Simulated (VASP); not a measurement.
Re: relaxation of cell and atoms with PBEsol

Crystal: Re.

```xyz
2
Lattice="2.6374 0.0000 0.0000 -1.3187 2.2841 0.0000 0.0000 0.0000 4.2601" Properties=species:S:1:pos:R:3 pbc="T T T"
Re    0.0000    1.5227    1.0650
Re    1.3187    0.7614    3.1951
```

```
Program                : VASP 6.6.1
Task                   : relaxation of cell and atoms
Functional             : PBEsol
Potentials or basis    : VASP PAW PBE potentials, release 64 (Re)
Cutoff                 : 600 eV
k mesh                 : 9 × 9 × 6
Occupations            : gaussian, width 0.1 eV
Spin                   : no spin polarisation
Target pressure        : 65 GPa
Dipole correction      : no
Further INCAR settings : ALGO = Normal; EDIFF = 1e-07; IBRION = 2; EDIFFG = -0.05; NSW = 80; ISIF = 3
```

```
Relaxed volume                                             : 12.88 Å³/atom
Relaxed cell                                               : a = 2.641 Å, b = 2.641 Å, c = 4.265 Å, α = 90.00°, β = 90.00°, γ = 120.00°
Space group after relaxing (to 0.1 Å)                      : P6_3/mmc (No. 194)
Energy change on relaxing (the run minimises the enthalpy) : -18.7 meV/atom
Ionic steps                                                : 3
Pressure after relaxing                                    : 65.0 GPa
Band gap on the k mesh                                     : zero (bands 7 and 8 overlap by 3.84 eV)
```

The path:
```tsv
step	energy change (eV)	largest force (eV/Å)	pressure (GPa)	volume (Å³)
1	0.0000	0.0000	67.35	25.66
2	-0.2574	0.0000	49.85	26.37
3	-0.0374	0.0000	64.96	25.75
```

Final structure:
```yaml
crystal:
  lattice:
    - [2.64062, 0.00000, 0.00000]
    - [-1.32031, 2.28684, 0.00000]
    - [0.00000, 0.00000, 4.26477]
  atoms:
    - { symbol: Re, position: [0.33333, 0.66667, 0.25000] }
    - { symbol: Re, position: [0.66667, 0.33333, 0.75000] }
```

Levels at points of the mesh, in eV from the Fermi level:
| k point | band 4 | band 5 | band 6 | band 7 | band 8 | band 9 | band 10 | band 11 |
| --- | --- | --- | --- | --- | --- | --- | --- | --- |
| (0.00, 0.00, 0.00) | -1.98 | -1.96 | -0.94 | -0.94 | 0.18 | 0.18 | 1.01 | 4.02 |
| (0.00, 0.00, 0.50) | -2.78 | -2.13 | -2.13 | -2.13 | -2.13 | 3.09 | 3.09 | 3.09 |

Wall time 58 s on 1 thread of Intel Xeon 8481C, with other jobs on the host, peak memory 0.17 GiB.

Caveat: the cell is relaxed towards a set pressure, so the run minimises the enthalpy, not the energy; the PAW data sets were made with another functional, which shifts forces and pressure a little; spin-orbit coupling is left out, which moves the levels of the heavy elements. Zero-point motion and thermal expansion aren't in these numbers.
